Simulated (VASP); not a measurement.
# SrSc2H2 (P-3m1) in VASP: single point with PBE

Aim: the single point of SrSc2H2 with PBE.

Program: VASP 6.6.1. These are calculated values, not measurements. Logs are shortened: lines on timing, memory, paths and dates and some standing lists are left out, and cuts for length are marked.

## (1) The cell of the first run

It takes space group P-3m1 (No. 164, trigonal). The conventional cell has a = 3.545 Å, b = 3.545 Å, c = 8.993 Å, α = 90.00°, β = 90.00°, γ = 120.00°. Sr (site symmetry -3m) has 6 Sr at 3.54 Å and 6 Sc at 3.85 Å and 6 H at 4.23 Å within 4.7 Å. Sc (site symmetry 3m) has 4 H at 2.03 to 2.09 Å within 2.7 Å. H (site symmetry 3m) has 4 Sc at 2.03 to 2.09 Å and 3 H at 2.59 Å within 2.7 Å.

## (2) Single point, PBE

INCAR reads:

```
PREC     = Accurate       # precision mode
ENCUT    = 500            # plane-wave cutoff, eV
EDIFF    = 1E-6           # SCF threshold, eV
ISMEAR   = 0              # smearing method
SIGMA    = 0.1            # smearing width, eV
LREAL    = F              # projectors in reciprocal space
LASPH    = T              # aspherical terms in the spheres
NELM     = 120            # most SCF steps
ALGO     = Normal         # electronic algorithm
ISIF     = 2              # what is computed and relaxed
LWAVE    = F              # write WAVECAR
LCHARG   = T              # write CHGCAR
GGA      = PE             # functional
LELF     = T              # ELF
LVHAR    = T            
NBANDS   = 25             # bands
GGA_COMPAT= F
```

KPOINTS reads:

```
regular mesh
0
Gamma
  15 15 5
```

POSCAR reads:

```
SrSc2H2
1.0
    3.5448584496      0.0000000000      0.0000000000
   -1.7724292248      3.0699374702      0.0000000000
    0.0000000000      0.0000000000      8.9931323945
Sr Sc H
1 2 2
Direct
    0.0000000000      0.0000000000      0.5000000000
    0.6666666667      0.3333333333      0.8622211646
    0.3333333333      0.6666666667      0.1377788354
    0.6666666667      0.3333333333      0.0881850454
    0.3333333333      0.6666666667      0.9118149546
```

Potentials or basis: VASP PAW PBE potentials, release 64 (Sr_sv, Sc_sv, H).

Run with:

```console
> cat potpaw_PBE.64/Sr_sv/POTCAR potpaw_PBE.64/Sc_sv/POTCAR potpaw_PBE.64/H/POTCAR > POTCAR
> mpirun -np 1 vasp_std > vasp.out
```

OUTCAR:

```text
PREC = Accurate
   ENCUT = 500
   EDIFF = 1E-6
   ISMEAR = 0
   LREAL = F
   LASPH = T
   NELM = 120
   ISIF = 2
   GGA = PE

 ion  position               nearest neighbor table
   1  0.000  0.000  0.500-   2 3.85   3 3.85   2 3.85   3 3.85   2 3.85   3 3.85
   2  0.667  0.333  0.862-   4 2.03   5 2.09   5 2.09   5 2.09   3 3.21   3 3.21   3 3.21   1 3.85
                             1 3.85   1 3.85
   3  0.333  0.667  0.138-   5 2.03   4 2.09   4 2.09   4 2.09   2 3.21   2 3.21   2 3.21   1 3.85
                             1 3.85   1 3.85
   4  0.667  0.333  0.088-   2 2.03   3 2.09   3 2.09   3 2.09
   5  0.333  0.667  0.912-   3 2.03   2 2.09   2 2.09   2 2.09

  LATTYP: Found a hexagonal cell.
 ALAT       =     3.5448584496
 C/A-ratio  =     2.5369510581

  Lattice vectors:

 A1 = (   3.5448584496,   0.0000000000,   0.0000000000)
 A2 = (  -1.7724292248,   3.0699374702,   0.0000000000)
 A3 = (   0.0000000000,   0.0000000000,   8.9931323945)

Analysis of symmetry for initial positions (statically):
=====================================================================
 Subroutine PRICEL returns:
 Original cell was already a primitive cell.

 Routine SETGRP: Setting up the symmetry group for a
 hexagonal supercell.

 Subroutine GETGRP returns: Found 12 space group operations
 (whereof 12 operations were pure point group operations)
 out of a pool of 24 trial point group operations.

The static configuration has the point symmetry D_3d.

Analysis of symmetry for dynamics (positions and initial velocities):
=====================================================================
 Subroutine PRICEL returns:
 Original cell was already a primitive cell.

 Routine SETGRP: Setting up the symmetry group for a
 hexagonal supercell.

 Subroutine GETGRP returns: Found 12 space group operations
 (whereof 12 operations were pure point group operations)
 out of a pool of 24 trial point group operations.

The dynamic configuration has the point symmetry D_3d.

 Subroutine INISYM returns: Found 12 space group operations
 (whereof 12 operations are pure point group operations),
 and found     1 'primitive' translations

----------------------------------------------------------------------------------------

                                     Primitive cell

  volume of cell :      97.8677

  direct lattice vectors                    reciprocal lattice vectors
     3.544858450  0.000000000  0.000000000     0.282098711  0.162869767  0.000000000
    -1.772429225  3.069937470  0.000000000     0.000000000  0.325739534  0.000000000
     0.000000000  0.000000000  8.993132394     0.000000000  0.000000000  0.111195961

  length of vectors
     3.544858450  3.544858450  8.993132394     0.325739534  0.325739534  0.111195961

  position of ions in fractional coordinates (direct lattice)
     0.000000000  0.000000000  0.500000000
     0.666666667  0.333333333  0.862221165
     0.333333333  0.666666667  0.137778835
     0.666666667  0.333333333  0.088185045
     0.333333333  0.666666667  0.911814955

  ion indices of the primitive-cell ions
   primitive index   ion index
                 1           1
                 2           2
                 3           3
                 4           4
                 5           5

----------------------------------------------------------------------------------------

 KPOINTS: regular mesh

Automatic generation of k-mesh.
 Grid dimensions read from file:
 generate k-points for:   15   15    5

 Generating k-lattice:

  Cartesian coordinates                     Fractional coordinates (reciprocal lattice)
     0.018806581  0.010857984  0.000000000     0.066666667  0.000000000  0.000000000
     0.000000000  0.021715969  0.000000000     0.000000000  0.066666667  0.000000000
     0.000000000  0.000000000  0.022239192     0.000000000  0.000000000  0.200000000

  Length of vectors
     0.021715969  0.021715969  0.022239192

  Shift w.r.t. Gamma in fractional coordinates (k-lattice)
     0.000000000  0.000000000  0.000000000

 Subroutine IBZKPT returns following result:
 ===========================================

 Found    119 irreducible k-points:

 Following reciprocal coordinates:
            Coordinates               Weight
  0.000000  0.000000  0.000000      1.000000
  0.066667  0.000000  0.000000      6.000000
  0.133333  0.000000  0.000000      6.000000
  0.200000 -0.000000  0.000000      6.000000
  0.266667  0.000000  0.000000      6.000000
  0.333333  0.000000  0.000000      6.000000
[... 16 lines left out ...]
  0.333333  0.200000  0.000000     12.000000
  0.400000  0.200000  0.000000      6.000000
 [... further k-points ...]
   k-points           NKPTS =    119   k-points in BZ     NKDIM =    119   number of bands    NBANDS=     25
   number of dos      NEDOS =    301   number of ions     NIONS =      5
   total plane-waves  NPLWV =  54880
   dimension x,y,z NGX =    28 NGY =   28 NGZ =   70
   dimension x,y,z NGXF=    56 NGYF=   56 NGZF=  140
   ions per type =               1   2   2
   NGX,Y,Z   is equivalent  to a cutoff of  13.13, 13.13, 12.94 a.u.
   NGXF,Y,Z  is equivalent  to a cutoff of  26.26, 26.26, 25.88 a.u.
 SYSTEM =  unknown system
   PREC   = accura    normal or accurate (medium, high low for compatibility)
   ISTART =      0    job   : 0-new  1-cont  2-samecut
   ICHARG =      2    charge: 1-file 2-atom 10-const
   ISPIN  =      1    spin polarized calculation?
   LNONCOLLINEAR =      F non collinear calculations
   LSORBIT =      F    spin-orbit coupling
   LASPH  =      T    aspherical Exc in radial PAW
   ENCUT  =  500.0 eV  36.75 Ry    6.06 a.u.   6.46  6.46 16.40*2*pi/ulx,y,z
   NELM   =    120;   NELMIN=  2; NELMDL= -5     # of ELM steps
   EDIFF  = 0.1E-05   stopping-criterion for ELM
   LREAL  =      F    real-space projection
   EDIFFG = 0.1E-04   stopping-criterion for IOM
   NSW    =      0    number of steps for IOM
   IBRION =     -1    ionic relax: 0-MD 1-quasi-New 2-CG
   NFREE  =      0    steps in history (QN), initial steepest desc. (CG)
   ISIF   =      2    stress and relaxation
   ISYM   =      2    0-nonsym 1-usesym 2-fastsym
   POTIM  = 0.5000    time-step for ionic-motion
   TEBEG  =    0.0;   TEEND  =   0.0 temperature during run
   PSTRESS=    0.0 pullay stress
   NELECT =      34.0000    total number of electrons
   NUPDOWN=      -1.0000    fix difference up-down
   EMIN   =  10.00;   EMAX   =-10.00  energy-range for DOS
   EFERMI =   0.00;   METHOD = LEGACY
   ISMEAR =     0;   SIGMA  =   0.10  broadening in eV -4-tet -1-fermi 0-gaus
   EFERMI_NEDOS =   21; number of points for ismear=-14 and -15
   IALGO  =     38    algorithm
   IMIX   =      4    mixing-type and parameters
     AMIX     =   0.40;   BMIX     =  1.00
     AMIX_MAG =   1.60;   BMIX_MAG =  1.00
  volume/ion in A,a.u.               =      19.57       132.09
  Fermi-wavevector in a.u.,A,eV,Ry     =   1.150857  2.174804 18.020531  1.324472
  Thomas-Fermi vector in A             =   2.287518
   LORBIT       =      0    0 simple, 1 ext, 2 COOP (PROOUT), +10 PAW based schemes
   GGA     = PE    functional components
   LHFCALC =     F    Hartree Fock is set to
   AEXX    =    0.0000 exact exchange contribution
   IVDW    =     0    specifies the selected vdW correction
   LEPSILON=     F    determine dielectric tensor
   LRPA    =     F    only Hartree local field effects (RPA)
 non-spin polarized calculation
 Gauss-broadening in eV      SIGMA  =   0.10
  energy-cutoff  :      500.00
  volume of cell :       97.87
 maximum number of plane-waves:      2519
 NGX is ok and might be reduce to    28
   NGX = 13   NGY = 13   NGZ = 33

 number of electron      34.0000003 magnetization

 Free energy of the ion-electron system (eV)
  ---------------------------------------------------
  ext. energy  EPLUGINS =         0.00000000
  ---------------------------------------------------
  free energy    TOTEN  =       -21.92395650 eV

  energy without entropy =      -21.90394485  energy(sigma->0) =      -21.91395067

 E-fermi :   3.1400     XC(G=0):  -9.1637

 val. band max:        3.1360249695   @ k =   0.4000   0.2000   0.0000
 cond. band min:       3.1425815191   @ k =   0.3333   0.3333   0.4000
 fundamental gap:      0.0065565496
 Fermi energy:         3.1400007404

 k-point     1 :       0.0000    0.0000    0.0000
  band No.  band energies     occupation
      1     -46.9375      2.00000
      2     -46.8991      2.00000
      3     -32.8342      2.00000
      4     -25.7048      2.00000
      5     -25.4887      2.00000
      6     -25.4669      2.00000
[... 17 lines left out ...]
     24       5.1426      0.00000
     25       5.7724      0.00000

 k-point     2 :       0.0667    0.0000    0.0000
  band No.  band energies     occupation
      1     -46.9365      2.00000
      2     -46.8988      2.00000
      3     -32.8299      2.00000
      4     -25.7030      2.00000
      5     -25.4987      2.00000
      6     -25.4689      2.00000
[... 17 lines left out ...]
     24       5.1360      0.00000
     25       5.8115      0.00000

 k-point     3 :       0.1333    0.0000    0.0000
  band No.  band energies     occupation
      1     -46.9336      2.00000
      2     -46.8981      2.00000
      3     -32.8174      2.00000
      4     -25.6980      2.00000
      5     -25.5215      2.00000
      6     -25.4747      2.00000
[... 17 lines left out ...]
     24       5.1309      0.00000
     25       5.7902      0.00000

 k-point     4 :       0.2000   -0.0000    0.0000
  band No.  band energies     occupation
      1     -46.9293      2.00000
      2     -46.8973      2.00000
      3     -32.7990      2.00000
      4     -25.6910      2.00000
      5     -25.5515      2.00000
      6     -25.4829      2.00000
[... 17 lines left out ...]
     24       5.1716      0.00000
     25       5.5553      0.00000
[... 477 lines left out ...]
 k-point    22 :       0.2667    0.2000    0.0000
  band No.  band energies     occupation
      1     -46.9122      2.00000
      2     -46.8968      2.00000
      3     -32.7371      2.00000
      4     -25.6700      2.00000
      5     -25.6255      2.00000
      6     -25.5499      2.00000
[... 17 lines left out ...]
     24       5.5961      0.00000
     25       5.9170      0.00000

 k-point    23 :       0.3333    0.2000    0.0000
  band No.  band energies     occupation
      1     -46.9082      2.00000
      2     -46.8979      2.00000
      3     -32.7268      2.00000
      4     -25.6642      2.00000
      5     -25.6401      2.00000
      6     -25.5560      2.00000
[... 17 lines left out ...]
     24       5.8330      0.00000
     25       6.0328      0.00000

 k-point    24 :       0.4000    0.2000    0.0000
  band No.  band energies     occupation
      1     -46.9065      2.00000
      2     -46.8986      2.00000
      3     -32.7231      2.00000
      4     -25.6596      2.00000
      5     -25.6481      2.00000
      6     -25.5576      2.00000
[... 17 lines left out ...]
     24       5.9318      0.00000
     25       6.0418      0.00000

 [... further k-points ...]
[... 5 lines left out ...]
  --------------------------------------------------------------------------------------
  -------------------------------------------------------------------------------------
  Total        0.0153539      0.0153539     -0.0217526      0.0000000     -0.0000000      0.0000000
  in kB        0.2513568      0.2513568     -0.3561079      0.0000000     -0.0000000      0.0000000
  external PRESSURE =       0.0488685 kB  Pullay stress =       0.0000000 kB

 VOLUME and BASIS-vectors are now :
 -----------------------------------------------------------------------------
  energy-cutoff  :      500.00
  volume of cell :       97.87
      direct lattice vectors                 reciprocal lattice vectors
     3.544858450  0.000000000  0.000000000     0.282098711  0.162869767  0.000000000
    -1.772429225  3.069937470  0.000000000     0.000000000  0.325739534  0.000000000
     0.000000000  0.000000000  8.993132394     0.000000000  0.000000000  0.111195961

 POSITION                                       TOTAL-FORCE (eV/Angst)
 -----------------------------------------------------------------------------------
      0.00000      0.00000      4.49657        -0.000000      0.000000      0.000000
      1.77243      1.02331      7.75407         0.000000      0.000000     -0.009405
     -0.00000      2.04662      1.23906        -0.000000      0.000000      0.009405
      1.77243      1.02331      0.79306         0.000000      0.000000      0.002457
     -0.00000      2.04662      8.20007        -0.000000     -0.000000     -0.002457
 -----------------------------------------------------------------------------------
    total drift:                                0.000000     -0.000000      0.000000

  FREE ENERGIE OF THE ION-ELECTRON SYSTEM (eV)
  ---------------------------------------------------
  free  energy   TOTEN  =       -21.9239564982 eV

  energy  without entropy=      -21.9039448512  energy(sigma->0) =      -21.91395067
```

Run time: 11 min. Hardware: 1 thread of Intel Xeon 8259CL, shared host; peak memory 0.42 GiB.

Results:

```
Free energy            : -21.9240 eV
Pressure               : 0.0 GPa
Largest force          : 0.009 eV/Å
Band gap on the k mesh : zero (bands 17 and 18 overlap by 0.45 eV)
```

Forces on the atoms (eV/Å):
```
Sr   0.000  0.000  0.000
Sc   0.000  0.000 -0.009
Sc   0.000  0.000  0.009
H    0.000  0.000  0.002
H    0.000  0.000 -0.002
```
